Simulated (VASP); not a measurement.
# F (Fd-3m) in VASP: notebook

Runs on F. Level: PBE. Tasks: single point, relaxation of cell and atoms.

All numbers are computed with VASP 6.6.1; they aren't measurements. Logs are shortened: lines on timing, memory, paths and dates and some standing lists are left out, and cuts for length are marked.

## 1. The cell of the first run

The structure is cubic, space group Fd-3m (No. 227). The conventional cell has a = 4.874 Å, b = 4.874 Å, c = 4.874 Å, α = 90.00°, β = 90.00°, γ = 90.00°. F (site symmetry -43m) has 4 F at 2.11 Å within 2.8 Å.

## 2. Single point, PBE

INCAR

```
PREC = Accurate ; ENCUT = 520
EDIFF = 1E-6 ; ISMEAR = -1
SIGMA = 0.05 ; LREAL = F
LASPH = T ; NELM = 60
ALGO = Normal ; ISIF = 2
LWAVE = F ; LCHARG = F
GGA = PE ; NBANDS = 14
```

KPOINTS

```
regular mesh
0
Gamma
  16 16 16
```

POSCAR

```
F
1.0
    0.0000000000      2.4370805668      2.4370805668
    2.4370805668      0.0000000000      2.4370805668
    2.4370805668      2.4370805668      0.0000000000
F
2
Direct
    0.0000000000      0.0000000000      0.0000000000
    0.2500000000      0.2500000000      0.2500000000
```

Potentials or basis: VASP PAW PBE potentials, release 64 (F).

Run with:

```console
cat potpaw_PBE.64/F/POTCAR > POTCAR
mpirun -np 1 vasp_std > vasp.out
```

OUTCAR:

```text
PREC = Accurate
   ENCUT = 520
   EDIFF = 1E-6
   ISMEAR = -1
   LREAL = F
   LASPH = T
   NELM = 60
   ISIF = 2
   GGA = PE

 ion  position               nearest neighbor table
   1  0.000  0.000  0.000-
   2  0.250  0.250  0.250-

  LATTYP: Found a face centered cubic cell.
 ALAT       =     4.8741611336

  Lattice vectors:

 A1 = (   0.0000000000,   2.4370805668,   2.4370805668)
 A2 = (   2.4370805668,   0.0000000000,   2.4370805668)
 A3 = (   2.4370805668,   2.4370805668,   0.0000000000)

Analysis of symmetry for initial positions (statically):
=====================================================================
 Subroutine PRICEL returns:
 Original cell was already a primitive cell.

 Routine SETGRP: Setting up the symmetry group for a
 face centered cubic supercell.

 Subroutine GETGRP returns: Found 48 space group operations
 (whereof 24 operations were pure point group operations)
 out of a pool of 48 trial point group operations.

The static configuration has the point symmetry T_d .
 The point group associated with its full space group is O_h .

Analysis of symmetry for dynamics (positions and initial velocities):
=====================================================================
 Subroutine PRICEL returns:
 Original cell was already a primitive cell.

 Routine SETGRP: Setting up the symmetry group for a
 face centered cubic supercell.

 Subroutine GETGRP returns: Found 48 space group operations
 (whereof 24 operations were pure point group operations)
 out of a pool of 48 trial point group operations.

The dynamic configuration has the point symmetry T_d .
 The point group associated with its full space group is O_h .

 Subroutine INISYM returns: Found 48 space group operations
 (whereof 24 operations are pure point group operations),
 and found     1 'primitive' translations

----------------------------------------------------------------------------------------

                                     Primitive cell

  volume of cell :      28.9494

  direct lattice vectors                    reciprocal lattice vectors
     0.000000000  2.437080567  2.437080567    -0.205163509  0.205163509  0.205163509
     2.437080567  0.000000000  2.437080567     0.205163509 -0.205163509  0.205163509
     2.437080567  2.437080567  0.000000000     0.205163509  0.205163509 -0.205163509

  length of vectors
     3.446552390  3.446552390  3.446552390     0.355353621  0.355353621  0.355353621

  position of ions in fractional coordinates (direct lattice)
     0.000000000  0.000000000  0.000000000
     0.250000000  0.250000000  0.250000000

  ion indices of the primitive-cell ions
   primitive index   ion index
                 1           1
                 2           2

----------------------------------------------------------------------------------------

 KPOINTS: regular mesh

Automatic generation of k-mesh.
 Grid dimensions read from file:
 generate k-points for:   16   16   16

 Generating k-lattice:

  Cartesian coordinates                     Fractional coordinates (reciprocal lattice)
    -0.012822719  0.012822719  0.012822719     0.062500000  0.000000000  0.000000000
     0.012822719 -0.012822719  0.012822719     0.000000000  0.062500000  0.000000000
     0.012822719  0.012822719 -0.012822719     0.000000000  0.000000000  0.062500000

  Length of vectors
     0.022209601  0.022209601  0.022209601

  Shift w.r.t. Gamma in fractional coordinates (k-lattice)
     0.000000000  0.000000000  0.000000000

 Subroutine IBZKPT returns following result:
 ===========================================

 Found    145 irreducible k-points:

 Following reciprocal coordinates:
            Coordinates               Weight
  0.000000  0.000000  0.000000      1.000000
  0.062500  0.000000  0.000000      8.000000
  0.125000  0.000000  0.000000      8.000000
  0.187500  0.000000  0.000000      8.000000
  0.250000  0.000000  0.000000      8.000000
  0.312500  0.000000  0.000000      8.000000
[... 16 lines left out ...]
 -0.125000  0.062500  0.000000     24.000000
 -0.062500  0.062500  0.000000     12.000000
 [... further k-points ...]
   k-points           NKPTS =    145   k-points in BZ     NKDIM =    145   number of bands    NBANDS=     14
   number of dos      NEDOS =    301   number of ions     NIONS =      2
   total plane-waves  NPLWV =  21952
   dimension x,y,z NGX =    28 NGY =   28 NGZ =   28
   dimension x,y,z NGXF=    56 NGYF=   56 NGZF=   56
   ions per type =               2
   NGX,Y,Z   is equivalent  to a cutoff of  13.51, 13.51, 13.51 a.u.
   NGXF,Y,Z  is equivalent  to a cutoff of  27.01, 27.01, 27.01 a.u.
 SYSTEM =  unknown system
   PREC   = accura    normal or accurate (medium, high low for compatibility)
   ISTART =      0    job   : 0-new  1-cont  2-samecut
   ICHARG =      2    charge: 1-file 2-atom 10-const
   ISPIN  =      1    spin polarized calculation?
   LNONCOLLINEAR =      F non collinear calculations
   LSORBIT =      F    spin-orbit coupling
   LASPH  =      T    aspherical Exc in radial PAW
   ENCUT  =  520.0 eV  38.22 Ry    6.18 a.u.   6.41  6.41  6.41*2*pi/ulx,y,z
   NELM   =     60;   NELMIN=  2; NELMDL= -5     # of ELM steps
   EDIFF  = 0.1E-05   stopping-criterion for ELM
   LREAL  =      F    real-space projection
   EDIFFG = 0.1E-04   stopping-criterion for IOM
   NSW    =      0    number of steps for IOM
   IBRION =     -1    ionic relax: 0-MD 1-quasi-New 2-CG
   NFREE  =      0    steps in history (QN), initial steepest desc. (CG)
   ISIF   =      2    stress and relaxation
   ISYM   =      2    0-nonsym 1-usesym 2-fastsym
   POTIM  = 0.5000    time-step for ionic-motion
   TEBEG  =    0.0;   TEEND  =   0.0 temperature during run
   PSTRESS=    0.0 pullay stress
   NELECT =      14.0000    total number of electrons
   NUPDOWN=      -1.0000    fix difference up-down
   EMIN   =  10.00;   EMAX   =-10.00  energy-range for DOS
   EFERMI =   0.00;   METHOD = LEGACY
   ISMEAR =    -1;   SIGMA  =   0.05  broadening in eV -4-tet -1-fermi 0-gaus
   EFERMI_NEDOS =   21; number of points for ismear=-14 and -15
   IALGO  =     38    algorithm
   IMIX   =      4    mixing-type and parameters
     AMIX     =   0.40;   BMIX     =  1.00
     AMIX_MAG =   1.60;   BMIX_MAG =  1.00
  volume/ion in A,a.u.               =      14.47        97.68
  Fermi-wavevector in a.u.,A,eV,Ry     =   1.285003  2.428304 22.466400  1.651234
  Thomas-Fermi vector in A             =   2.417164
   LORBIT       =      0    0 simple, 1 ext, 2 COOP (PROOUT), +10 PAW based schemes
   GGA     = PE    functional components
   LHFCALC =     F    Hartree Fock is set to
   AEXX    =    0.0000 exact exchange contribution
   IVDW    =     0    specifies the selected vdW correction
   LEPSILON=     F    determine dielectric tensor
   LRPA    =     F    only Hartree local field effects (RPA)
 non-spin polarized calculation
  energy-cutoff  :      520.00
  volume of cell :       28.95
 maximum number of plane-waves:       799
 NGX is ok and might be reduce to    28
   NGX = 13   NGY = 13   NGZ = 13

 number of electron      14.0000016 magnetization

 Free energy of the ion-electron system (eV)
  ---------------------------------------------------
  ext. energy  EPLUGINS =         0.00000000
  ---------------------------------------------------
  free energy    TOTEN  =        -1.92903810 eV

  energy without entropy =       -1.87620291  energy(sigma->0) =       -1.90262050

 E-fermi :  -4.9463     XC(G=0):  -8.1198

 val. band max:       -4.9494696467   @ k =  -0.3750   0.1250   0.0000
 cond. band min:      -4.9456607336   @ k =  -0.1875   0.2500   0.0625
 fundamental gap:      0.0038089131
 Fermi energy:        -4.9462756588

 k-point     1 :       0.0000    0.0000    0.0000
  band No.  band energies     occupation
      1     -26.9099      2.00000
      2     -24.1288      2.00000
      3      -7.4210      2.00000
      4      -7.4210      2.00000
      5      -7.4210      2.00000
      6      -5.6489      2.00000
      7      -5.6489      2.00000
      8      -5.6489      2.00000
      9       5.0408      0.00000
     10      19.2823      0.00000
     11      19.2823      0.00000
     12      19.2823      0.00000
     13      20.5391      0.00000
     14      20.5397      0.00000

 k-point     2 :       0.0625    0.0000    0.0000
  band No.  band energies     occupation
      1     -26.8914      2.00000
      2     -24.1512      2.00000
      3      -7.4477      2.00000
      4      -7.4429      2.00000
      5      -7.4429      2.00000
      6      -5.6427      2.00000
      7      -5.6263      2.00000
      8      -5.6263      2.00000
      9       5.1410      0.00000
     10      18.5031      0.00000
     11      18.8783      0.00000
     12      18.8783      0.00000
     13      20.6392      0.00000
     14      20.6392      0.00000

 k-point     3 :       0.1250    0.0000    0.0000
  band No.  band energies     occupation
      1     -26.8355      2.00000
      2     -24.2160      2.00000
      3      -7.5278      2.00000
      4      -7.5025      2.00000
      5      -7.5025      2.00000
      6      -5.6177      2.00000
      7      -5.5650      1.99999
      8      -5.5650      1.99999
      9       5.4311      0.00000
     10      17.2015      0.00000
     11      18.2406      0.00000
     12      18.2406      0.00000
     13      20.7422      0.00000
     14      20.7840      0.00000

 k-point     4 :       0.1875    0.0000    0.0000
  band No.  band energies     occupation
      1     -26.7465      2.00000
      2     -24.3171      2.00000
      3      -7.6557      2.00000
      4      -7.5848      2.00000
      5      -7.5848      2.00000
      6      -5.5638      1.99999
      7      -5.4803      1.99995
      8      -5.4803      1.99995
      9       5.8820      0.00000
     10      15.8622      0.00000
     11      17.6583      0.00000
     12      17.6583      0.00000
     13      20.6135      0.00000
     14      21.0118      0.00000

 k-point     5 :       0.2500    0.0000    0.0000
  band No.  band energies     occupation
      1     -26.6308      2.00000
      2     -24.4457      2.00000
      3      -7.8139      2.00000
      4      -7.6734      2.00000
      5      -7.6734      2.00000
      6      -5.4811      1.99995
      7      -5.3891      1.99972
      8      -5.3891      1.99972
      9       6.4577      0.00000
     10      14.5673      0.00000
     11      17.1770      0.00000
[... 276 lines left out ...]
 k-point    22 :      -0.1875    0.0625    0.0000
  band No.  band energies     occupation
      1     -26.6943      2.00000
      2     -24.3752      2.00000
      3      -7.8087      2.00000
      4      -7.5837      2.00000
      5      -7.5744      2.00000
      6      -5.6060      2.00000
      7      -5.4763      1.99995
      8      -5.3352      1.99916
      9       6.1362      0.00000
     10      15.2932      0.00000
     11      17.2835      0.00000
     12      17.4036      0.00000
     13      20.8830      0.00000
     14      21.0504      0.00000

 k-point    23 :      -0.1250    0.0625    0.0000
  band No.  band energies     occupation
      1     -26.7926      2.00000
      2     -24.2644      2.00000
      3      -7.6570      2.00000
      4      -7.5055      2.00000
      5      -7.5051      2.00000
      6      -5.6477      2.00000
      7      -5.5578      1.99999
      8      -5.4426      1.99990
      9       5.6466      0.00000
     10      16.5146      0.00000
     11      17.7865      0.00000
     12      17.9942      0.00000
     13      20.8264      0.00000
     14      20.9080      0.00000

 k-point    24 :      -0.0625    0.0625    0.0000
  band No.  band energies     occupation
      1     -26.8600      2.00000
      2     -24.1877      2.00000
      3      -7.5317      2.00000
      4      -7.4584      2.00000
      5      -7.4541      2.00000
      6      -5.6568      2.00000
      7      -5.6125      2.00000
      8      -5.5453      1.99999
      9       5.3042      0.00000
     10      17.6615      0.00000
     11      18.3609      0.00000
     12      18.6112      0.00000
     13      20.6923      0.00000
     14      20.7410      0.00000

 [... further k-points ...]

------------------------ aborting loop because EDIFF is reached ----------------------------------------

  FORCE on cell =-STRESS in cart. coord.  units (eV):
  Direction    XX          YY          ZZ          XY          YZ          ZX
  --------------------------------------------------------------------------------------
  -------------------------------------------------------------------------------------
  Total       -0.1024413     -0.1024413     -0.1024413      0.0000000      0.0000000      0.0000000
  in kB       -5.6695163     -5.6695163     -5.6695163      0.0000000      0.0000000      0.0000000
  external PRESSURE =      -5.6695163 kB  Pullay stress =       0.0000000 kB

 VOLUME and BASIS-vectors are now :
 -----------------------------------------------------------------------------
  energy-cutoff  :      520.00
  volume of cell :       28.95
      direct lattice vectors                 reciprocal lattice vectors
     0.000000000  2.437080567  2.437080567    -0.205163509  0.205163509  0.205163509
     2.437080567  0.000000000  2.437080567     0.205163509 -0.205163509  0.205163509
     2.437080567  2.437080567  0.000000000     0.205163509  0.205163509 -0.205163509

 POSITION                                       TOTAL-FORCE (eV/Angst)
 -----------------------------------------------------------------------------------
      0.00000      0.00000      0.00000         0.000000      0.000000      0.000000
      1.21854      1.21854      1.21854        -0.000000     -0.000000     -0.000000
 -----------------------------------------------------------------------------------
    total drift:                                0.000000      0.000000      0.000000

  FREE ENERGIE OF THE ION-ELECTRON SYSTEM (eV)
  ---------------------------------------------------
  free  energy   TOTEN  =        -1.9290381017 eV

  energy  without entropy=       -1.8762029059  energy(sigma->0) =       -1.90262050
```

Wall time 44 s (1 thread of AMD EPYC 7R43 (Zen 3), shared host); peak memory 0.13 GiB.

What came out:

```yaml
Free_energy: -1.9290 eV
Pressure: -0.6 GPa
Band_gap_on_the_k_mesh: zero (band 7 reaches -4.69 eV, above the bottom of band 8 at -5.65 eV)
```

Levels at points of the mesh, in eV from the Fermi level:
```csv
k point,band 3,band 4,band 5,band 6,band 7,band 8,band 9,band 10,band 11,band 12
"(0.00, 0.00, 0.00)",-2.47,-2.47,-2.47,-0.70,-0.70,-0.70,9.99,24.23,24.23,24.23
"(0.50, 0.00, 0.00)",-3.29,-2.93,-2.93,-0.26,-0.24,-0.24,13.82,15.82,21.28,21.28
"(0.50, 0.50, 0.00)",-3.44,-3.44,-1.80,-1.80,0.26,0.26,14.78,14.78,22.12,22.12
```

## 3. Single point, PBE (volume scaled by 1.02)

INCAR

```
  ALGO = Normal
  EDIFF = 1E-6
  ENCUT = 520
  GGA = PE
  ISIF = 2
  ISMEAR = -1
  LASPH = True
  LCHARG = False
  LREAL = False
  LWAVE = False
  NBANDS = 14
  NELM = 60
  PREC = Accurate
  SIGMA = 0.05
```

KPOINTS

```
k-points
0
Gamma
  16 16 16
```

POSCAR

```
F
1.0
    0.0000000000      2.4532206436      2.4532206436
    2.4532206436      0.0000000000      2.4532206436
    2.4532206436      2.4532206436      0.0000000000
F
2
Direct
    0.0000000000      0.0000000000      0.0000000000
    0.2500000000      0.2500000000      0.2500000000
```

Potentials or basis: VASP PAW PBE potentials, release 64 (F).

Run with:

```console
cat potpaw_PBE.64/F/POTCAR > POTCAR
mpirun -np 1 vasp_std > vasp.out
```

It took 49 s on 1 thread of AMD EPYC 7R43 (Zen 3), shared host; peak memory 0.13 GiB.

The run converged. Its results:

```yaml
Free_energy: -1.9276 eV
Pressure: -1.3 GPa
Band_gap_on_the_k_mesh: zero (band 7 reaches -4.85 eV, above the bottom of band 8 at -5.77 eV)
```

Levels at points of the mesh, in eV from the Fermi level:
| k point | band 3 | band 4 | band 5 | band 6 | band 7 | band 8 | band 9 | band 10 | band 11 | band 12 |
| --- | --- | --- | --- | --- | --- | --- | --- | --- | --- | --- |
| (0.00, 0.00, 0.00) | -2.40 | -2.40 | -2.40 | -0.68 | -0.68 | -0.68 | 9.97 | 24.10 | 24.10 | 24.10 |
| (0.50, 0.00, 0.00) | -3.20 | -2.84 | -2.84 | -0.26 | -0.23 | -0.23 | 13.78 | 15.73 | 21.19 | 21.19 |
| (0.50, 0.50, 0.00) | -3.35 | -3.35 | -1.75 | -1.75 | 0.25 | 0.25 | 14.74 | 14.74 | 21.96 | 21.96 |

Caveat: the cell differs from its parent crystal (volume scaled by 1.02).

## 4. Relaxation of cell and atoms, PBE

This run uses another cell than the first one, of 11.12 Å³/atom, 0.768 times its volume.

INCAR

```
SYSTEM = F
PREC     = Accurate       ! precision mode
ENCUT    = 600            ! plane-wave cutoff, eV
EDIFF    = 1E-7           ! SCF threshold, eV
ISMEAR   = -1             ! smearing method
SIGMA    = 0.05           ! smearing width, eV
LREAL    = .False.        ! projectors in reciprocal space
LASPH    = .True.         ! aspherical terms in the spheres
NELM     = 60             ! most SCF steps
ALGO     = Normal         ! electronic algorithm
ISIF     = 3              ! what is computed and relaxed
LWAVE    = .False.        ! write WAVECAR
LCHARG   = .False.        ! write CHGCAR
GGA      = PE             ! functional
IBRION   = 2              ! ionic algorithm
NSW      = 100            ! ionic steps
EDIFFG   = -0.005         ! ionic threshold
```

KPOINTS

```
regular mesh
0
Gamma
  16 16 16
  0 0 0
```

POSCAR

```
F
1.0
    0.0000000000      2.2322827293      2.2322827293
    2.2322827293      0.0000000000      2.2322827293
    2.2322827293      2.2322827293      0.0000000000
F
2
Direct
    0.0000000000      0.0000000000      0.0000000000
    0.2500000000      0.2500000000      0.2500000000
```

Run with:

```console
cat potpaw_PBE.64/F/POTCAR > POTCAR
mpirun -np 1 vasp_std > vasp.out
```

It took 2.5 min on 1 thread of AMD EPYC 7R43 (Zen 3), shared host; peak memory 0.13 GiB.

The run converged. Its results:

- Free energy: -1.9111 eV
- Relaxed volume: 14.22 Å³/atom
- Relaxed cell: a = 3.426 Å, b = 3.426 Å, c = 3.426 Å, α = 60.00°, β = 60.00°, γ = 60.00°
- Space group after relaxing (to 0.05 Å): Fd-3m (No. 227)
- Energy gained by relaxing: 153.1 meV/atom
- Ionic steps: 4
- Pressure after relaxing: 0.0 GPa
- Band gap on the k mesh: zero (band 7 reaches -4.54 eV, above the bottom of band 8 at -5.53 eV)

Step by step:
```csv
step,energy change (eV),largest force (eV/Å),pressure (GPa),volume (Å³)
1,0.0000,0.0000,19.76,22.25
2,-0.2937,0.0000,2.85,26.96
3,-0.3031,0.0000,-1.28,29.17
4,-0.3062,0.0000,-0.04,28.44
```

Final structure:
```yaml
crystal:
  lattice:
    - [0.00000, 2.42262, 2.42262]
    - [2.42262, 0.00000, 2.42262]
    - [2.42262, 2.42262, 0.00000]
  atoms:
    - { symbol: F, position: [0.00000, 0.00000, 0.00000] }
    - { symbol: F, position: [0.25000, 0.25000, 0.25000] }
```

Levels at points of the mesh, in eV from the Fermi level:
```
           k point  band 4  band 5  band 6  band 7  band 8  band 9  band 10  band 11
(0.00, 0.00, 0.00)   -2.54   -2.54   -0.73   -0.73   -0.73   10.01    24.35    24.35
(0.50, 0.00, 0.00)   -3.01   -3.01   -0.26   -0.25   -0.25   13.87    15.90    21.36
(0.50, 0.50, 0.00)   -3.54   -1.85   -1.85    0.26    0.26   14.81    14.81    22.27
```

Caveat: the volume moved by over 15 % at a fixed basis, so the end points are rough.

## 5. The runs side by side

| task | cell | cutoff (eV) | gap on the mesh (eV) | pressure (GPa) |
| --- | --- | --- | --- | --- |
| single point | a = 3.447 Å, angles 60.0°, 2 atoms | 520 | none | -0.6 |
| single point | a = 3.469 Å, angles 60.0°, 2 atoms | 520 | none | -1.3 |
| relaxation of cell and atoms | relaxed from a = 3.157 Å, angles 60.0°, 2 atoms | 600 | none | 0.0 |

Alike in all rows: level PBE; potentials or basis VASP PAW PBE potentials, release 64 (F); no spin polarisation; k mesh 16 × 16 × 16; smearing fermi-dirac 0.05 eV.

Caveats: the volume moved by over 15 % at a fixed basis, so the end points are rough (some runs).

Total energies depend on the potentials used, so only differences within one code and one set of settings carry meaning.
